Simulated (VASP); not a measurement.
Ir, 1 atom in the cell. It takes space group Fm-3m (No. 225, cubic). The conventional cell has a = 3.814 Å, b = 3.814 Å, c = 3.814 Å, α = 90.00°, β = 90.00°, γ = 90.00°. Ir (site symmetry m-3m) has 12 Ir at 2.70 Å within 3.6 Å. 

```yaml
Program: VASP 6.6.1
Task: single point
Functional: LDA
Potentials_or_basis: VASP PAW LDA potentials, release 64 (Ir)
Cutoff: 500 eV
k_mesh: 16 × 16 × 16
Occupations: fermi-dirac, width 0.15 eV
Spin: no spin polarisation
Dipole_correction: no
Further_INCAR_settings: ALGO = Normal; EDIFF = 1e-06; NBANDS = 10
```

Potentials or basis: VASP PAW LDA potentials, release 64 (Ir).

Launch:

```console
$ cat potpaw_LDA.64/Ir/POTCAR > POTCAR
$ mpirun -np 1 vasp_std > vasp.out
```

Hardware: 1 thread of Intel Xeon 8259CL (shared host).

Task: Estimate the wall time of this run.

Result: It took 26 s on 1 thread of Intel Xeon 8259CL, with other jobs on the host, peak memory 0.13 GiB. Counts: scf iterations 11, k points 145.
